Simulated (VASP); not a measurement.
# Si2N3 (P6_3/m) in VASP: single point with PBE

Aim: the single point of Si2N3 with PBE.

Program: VASP 6.6.1. These are calculated values, not measurements. Logs are shortened: lines on timing, memory, paths and dates and some standing lists are left out, and cuts for length are marked.

**1. The cell of the first run**

It takes space group P6_3/m (No. 176, hexagonal). The conventional cell has a = 6.430 Å, b = 6.430 Å, c = 3.984 Å, α = 90.00°, β = 90.00°, γ = 120.00°. Si (site symmetry -6) has 9 N at 2.51 to 2.63 Å within 3.3 Å. Si (site symmetry -3) has 2 Si at 1.99 Å and 6 N at 2.48 Å within 2.6 Å. N (site symmetry m) has 5 Si at 2.48 to 2.63 Å and 8 N at 2.95 to 3.02 Å within 3.3 Å.

The cell was generated, and may not be a known phase.

**2. Single point, PBE**

The input, INCAR:

```
  PREC = Accurate
  ENCUT = 600
  EDIFF = 1E-6
  ISMEAR = 0
  SIGMA = 0.1
  LREAL = F
  LASPH = T
  NELM = 120
  ALGO = Normal
  ISIF = 2
  LWAVE = F
  LCHARG = T
  GGA = PE
  LELF = T
  LVHAR = T
  NBANDS = 34
  GGA_COMPAT = F
```

The input, KPOINTS:

```
regular mesh
0
Gamma
  3 3 4
```

The input, POSCAR:

```
Si2N3
1.0
    6.4302301000      0.0000000000      0.0000000000
   -3.2151150500      5.5687426200      0.0000000000
    0.0000000000      0.0000000000      3.9843918700
Si N
4 6
Direct
    0.3333333300      0.6666666700      0.2500000000
    0.6666666700      0.3333333300      0.7500000000
    0.0000000000      0.0000000000      0.0000000000
    0.0000000000      0.0000000000      0.5000000000
    0.3863689600      0.0808029700      0.2500000000
    0.6136310400      0.9191970300      0.7500000000
    0.9191970300      0.3055659900      0.2500000000
    0.0808029700      0.6944340100      0.7500000000
    0.6944340100      0.6136310400      0.2500000000
    0.3055659900      0.3863689600      0.7500000000
```

Potentials or basis: VASP PAW PBE potentials, release 64 (Si, N).

Command:

```bash
cat potpaw_PBE.64/Si/POTCAR potpaw_PBE.64/N/POTCAR > POTCAR
mpirun -np 1 vasp_std > vasp.out
```

OUTCAR:

```text
PREC = Accurate
   ENCUT = 600
   EDIFF = 1E-6
   ISMEAR = 0
   LREAL = F
   LASPH = T
   NELM = 120
   ISIF = 2
   GGA = PE

 ion  position               nearest neighbor table
   1  0.333  0.667  0.250-
   2  0.667  0.333  0.750-
   3  0.000  0.000  0.000-   4 1.99   4 1.99
   4  0.000  0.000  0.500-   3 1.99   3 1.99
   5  0.386  0.081  0.250-
   6  0.614  0.919  0.750-
   7  0.919  0.306  0.250-
   8  0.081  0.694  0.750-
   9  0.694  0.614  0.250-
  10  0.306  0.386  0.750-

  LATTYP: Found a hexagonal cell.
 ALAT       =     6.4302301000
 C/A-ratio  =     0.6196344156

  Lattice vectors:

 A1 = (   6.4302301000,   0.0000000000,   0.0000000000)
 A2 = (  -3.2151150500,   5.5687426200,   0.0000000000)
 A3 = (   0.0000000000,   0.0000000000,   3.9843918700)

Analysis of symmetry for initial positions (statically):
=====================================================================
 Subroutine PRICEL returns:
 Original cell was already a primitive cell.

 Routine SETGRP: Setting up the symmetry group for a
 hexagonal supercell.

 Subroutine GETGRP returns: Found 12 space group operations
 (whereof  6 operations were pure point group operations)
 out of a pool of 24 trial point group operations.

The static configuration has the point symmetry S_6 .
 The point group associated with its full space group is C_6h.

Analysis of symmetry for dynamics (positions and initial velocities):
=====================================================================
 Subroutine PRICEL returns:
 Original cell was already a primitive cell.

 Routine SETGRP: Setting up the symmetry group for a
 hexagonal supercell.

 Subroutine GETGRP returns: Found 12 space group operations
 (whereof  6 operations were pure point group operations)
 out of a pool of 24 trial point group operations.

The dynamic configuration has the point symmetry S_6 .
 The point group associated with its full space group is C_6h.

 Subroutine INISYM returns: Found 12 space group operations
 (whereof  6 operations are pure point group operations),
 and found     1 'primitive' translations

----------------------------------------------------------------------------------------

                                     Primitive cell

  volume of cell :     142.6743

  direct lattice vectors                    reciprocal lattice vectors
     6.430230100  0.000000000  0.000000000     0.155515430  0.089786875  0.000000000
    -3.215115050  5.568742620  0.000000000     0.000000000  0.179573751  0.000000000
     0.000000000  0.000000000  3.984391870     0.000000000  0.000000000  0.250979330

  length of vectors
     6.430230100  6.430230101  3.984391870     0.179573751  0.179573751  0.250979330

  position of ions in fractional coordinates (direct lattice)
     0.333333330  0.666666670  0.250000000
     0.666666670  0.333333330  0.750000000
     0.000000000  0.000000000  0.000000000
     0.000000000  0.000000000  0.500000000
     0.386368960  0.080802970  0.250000000
     0.613631040  0.919197030  0.750000000
     0.919197030  0.305565990  0.250000000
     0.080802970  0.694434010  0.750000000
     0.694434010  0.613631040  0.250000000
     0.305565990  0.386368960  0.750000000

  ion indices of the primitive-cell ions
   primitive index   ion index
                 1           1
                 2           2
                 3           3
                 4           4
                 5           5
                 6           6
                 7           7
                 8           8
                 9           9
                10          10

----------------------------------------------------------------------------------------

 KPOINTS: regular mesh

Automatic generation of k-mesh.
 Grid dimensions read from file:
 generate k-points for:    3    3    4

 Generating k-lattice:

  Cartesian coordinates                     Fractional coordinates (reciprocal lattice)
     0.051838477  0.029928958  0.000000000     0.333333333  0.000000000  0.000000000
     0.000000000  0.059857917  0.000000000     0.000000000  0.333333333  0.000000000
     0.000000000  0.000000000  0.062744832     0.000000000  0.000000000  0.250000000

  Length of vectors
     0.059857917  0.059857917  0.062744832

  Shift w.r.t. Gamma in fractional coordinates (k-lattice)
     0.000000000  0.000000000  0.000000000

 Subroutine IBZKPT returns following result:
 ===========================================

 Found      9 irreducible k-points:

 Following reciprocal coordinates:
            Coordinates               Weight
  0.000000  0.000000  0.000000      1.000000
  0.333333  0.000000  0.000000      6.000000
  0.333333  0.333333  0.000000      2.000000
  0.000000  0.000000  0.250000      2.000000
  0.333333  0.000000  0.250000     12.000000
  0.333333  0.333333  0.250000      4.000000
  0.000000  0.000000  0.500000      1.000000
  0.333333  0.000000  0.500000      6.000000
  0.333333  0.333333  0.500000      2.000000
   k-points           NKPTS =      9   k-points in BZ     NKDIM =      9   number of bands    NBANDS=     34
   number of dos      NEDOS =    301   number of ions     NIONS =     10
   total plane-waves  NPLWV =  93312
   dimension x,y,z NGX =    54 NGY =   54 NGZ =   32
   dimension x,y,z NGXF=   108 NGYF=  108 NGZF=   64
   ions per type =               4   6
   NGX,Y,Z   is equivalent  to a cutoff of  13.96, 13.96, 13.35 a.u.
   NGXF,Y,Z  is equivalent  to a cutoff of  27.92, 27.92, 26.70 a.u.
 SYSTEM =  unknown system
   PREC   = accura    normal or accurate (medium, high low for compatibility)
   ISTART =      0    job   : 0-new  1-cont  2-samecut
   ICHARG =      2    charge: 1-file 2-atom 10-const
   ISPIN  =      1    spin polarized calculation?
   LNONCOLLINEAR =      F non collinear calculations
   LSORBIT =      F    spin-orbit coupling
   LASPH  =      T    aspherical Exc in radial PAW
   ENCUT  =  600.0 eV  44.10 Ry    6.64 a.u.  12.84 12.84  7.96*2*pi/ulx,y,z
   NELM   =    120;   NELMIN=  2; NELMDL= -5     # of ELM steps
   EDIFF  = 0.1E-05   stopping-criterion for ELM
   LREAL  =      F    real-space projection
   EDIFFG = 0.1E-04   stopping-criterion for IOM
   NSW    =      0    number of steps for IOM
   IBRION =     -1    ionic relax: 0-MD 1-quasi-New 2-CG
   NFREE  =      0    steps in history (QN), initial steepest desc. (CG)
   ISIF   =      2    stress and relaxation
   ISYM   =      2    0-nonsym 1-usesym 2-fastsym
   POTIM  = 0.5000    time-step for ionic-motion
   TEBEG  =    0.0;   TEEND  =   0.0 temperature during run
   PSTRESS=    0.0 pullay stress
   NELECT =      46.0000    total number of electrons
   NUPDOWN=      -1.0000    fix difference up-down
   EMIN   =  10.00;   EMAX   =-10.00  energy-range for DOS
   EFERMI =   0.00;   METHOD = LEGACY
   ISMEAR =     0;   SIGMA  =   0.10  broadening in eV -4-tet -1-fermi 0-gaus
   EFERMI_NEDOS =   21; number of points for ismear=-14 and -15
   IALGO  =     38    algorithm
   IMIX   =      4    mixing-type and parameters
     AMIX     =   0.40;   BMIX     =  1.00
     AMIX_MAG =   1.60;   BMIX_MAG =  1.00
  volume/ion in A,a.u.               =      14.27        96.28
  Fermi-wavevector in a.u.,A,eV,Ry     =   1.122567  2.121344 17.145467  1.260156
  Thomas-Fermi vector in A             =   2.259228
   LORBIT       =      0    0 simple, 1 ext, 2 COOP (PROOUT), +10 PAW based schemes
   GGA     = PE    functional components
   LHFCALC =     F    Hartree Fock is set to
   AEXX    =    0.0000 exact exchange contribution
   IVDW    =     0    specifies the selected vdW correction
   LEPSILON=     F    determine dielectric tensor
   LRPA    =     F    only Hartree local field effects (RPA)
 non-spin polarized calculation
 Gauss-broadening in eV      SIGMA  =   0.10
  energy-cutoff  :      600.00
  volume of cell :      142.67
 maximum number of plane-waves:      4804
 NGX is ok and might be reduce to    54

 number of electron      46.0000002 magnetization

 Free energy of the ion-electron system (eV)
  ---------------------------------------------------
  ext. energy  EPLUGINS =         0.00000000
  ---------------------------------------------------
  free energy    TOTEN  =       -47.27038736 eV

  energy without entropy =      -47.22084522  energy(sigma->0) =      -47.24561629

 E-fermi :   3.6246     XC(G=0): -10.0664

 val. band max:        3.5879699286   @ k =   0.3333   0.0000   0.0000
 cond. band min:       3.6297804376   @ k =   0.0000   0.0000   0.2500
 fundamental gap:      0.0418105090
 Fermi energy:         3.6246259729

 k-point     1 :       0.0000    0.0000    0.0000
  band No.  band energies     occupation
      1     -11.1027      2.00000
      2      -8.9351      2.00000
      3      -8.9351      2.00000
      4      -8.8220      2.00000
      5      -8.8220      2.00000
      6      -8.3583      2.00000
[... 26 lines left out ...]
     33       8.6003      0.00000
     34       8.6795      0.00000

 k-point     2 :       0.3333    0.0000    0.0000
  band No.  band energies     occupation
      1     -10.7854      2.00000
      2      -9.7787      2.00000
      3      -9.2535      2.00000
      4      -8.8280      2.00000
      5      -8.4073      2.00000
      6      -8.2395      2.00000
[... 26 lines left out ...]
     33       8.0891      0.00000
     34       8.1843      0.00000
[... 220 lines left out ...]
     33       8.7034      0.00000
     34       8.8034      0.00000

 k-point     9 :       0.3333    0.3333    0.5000
  band No.  band energies     occupation
      1      -9.2816      2.00000
      2      -9.2816      2.00000
      3      -9.2334      2.00000
      4      -9.2334      2.00000
      5      -8.8662      2.00000
      6      -8.8662      2.00000
[... 26 lines left out ...]
     33       8.7538      0.00000
     34       8.8074      0.00000

------------------------ aborting loop because EDIFF is reached ----------------------------------------

  FORCE on cell =-STRESS in cart. coord.  units (eV):
  Direction    XX          YY          ZZ          XY          YZ          ZX
  --------------------------------------------------------------------------------------
  -------------------------------------------------------------------------------------
  Total      -35.2082786    -35.2082786      2.4370639      0.0000001     -0.0000000      0.0000000
  in kB     -395.3754231   -395.3754233     27.3672897      0.0000008     -0.0000000      0.0000000
  external PRESSURE =    -254.4611856 kB  Pullay stress =       0.0000000 kB

 VOLUME and BASIS-vectors are now :
 -----------------------------------------------------------------------------
  energy-cutoff  :      600.00
  volume of cell :      142.67
      direct lattice vectors                 reciprocal lattice vectors
     6.430230100  0.000000000  0.000000000     0.155515430  0.089786875  0.000000000
    -3.215115050  5.568742620  0.000000000     0.000000000  0.179573751  0.000000000
     0.000000000  0.000000000  3.984391870     0.000000000  0.000000000  0.250979330

 POSITION                                       TOTAL-FORCE (eV/Angst)
 -----------------------------------------------------------------------------------
     -0.00000      3.71250      0.99610        -0.000000      0.000000     -0.000000
      3.21512      1.85625      2.98829        -0.000000     -0.000000      0.000000
      0.00000      0.00000      0.00000        -0.000000      0.000000      0.000000
      0.00000      0.00000      1.99220        -0.000000      0.000000      0.000000
      2.22465      0.44997      0.99610        -0.851081     -1.047740     -0.000000
      0.99046      5.11877      2.98829         0.851081      1.047740      0.000000
      4.92822      1.70162      0.99610         1.332910     -0.213188      0.000000
     -1.71310      3.86712      2.98829        -1.332910      0.213188      0.000000
      2.49248      3.41715      0.99610        -0.481829      1.260928     -0.000000
      0.72264      2.15159      2.98829         0.481829     -1.260928     -0.000000
 -----------------------------------------------------------------------------------
    total drift:                                0.000000     -0.000000      0.000000

  FREE ENERGIE OF THE ION-ELECTRON SYSTEM (eV)
  ---------------------------------------------------
  free  energy   TOTEN  =       -47.2703873627 eV

  energy  without entropy=      -47.2208452213  energy(sigma->0) =      -47.24561629
```

It took 65 s on 1 thread of Intel Xeon (Emerald Rapids), shared host; peak memory 0.29 GiB.

What came out:

```
Free energy            : -47.2704 eV
Pressure               : -25.4 GPa
Largest force          : 1.350 eV/Å
Band gap on the k mesh : zero (bands 23 and 24 overlap by 0.96 eV)
```

Forces in eV/Å, atoms in the order of the input:
```
Si   0.000  0.000  0.000
Si   0.000  0.000  0.000
Si   0.000  0.000  0.000
Si   0.000  0.000  0.000
N   -0.851 -1.048  0.000
N    0.851  1.048  0.000
N    1.333 -0.213  0.000
N   -1.333  0.213  0.000
N   -0.482  1.261  0.000
N    0.482 -1.261  0.000
```

Caveat: the k points lie up to 0.39 Å⁻¹ apart, too coarse for converged energies and pressures of a metal; forces of over 1 eV/Å act on the atoms, so gaps and moduli don't describe the material at rest.

The gap in the log of VASP goes by the Fermi energy; the results here count the filled bands.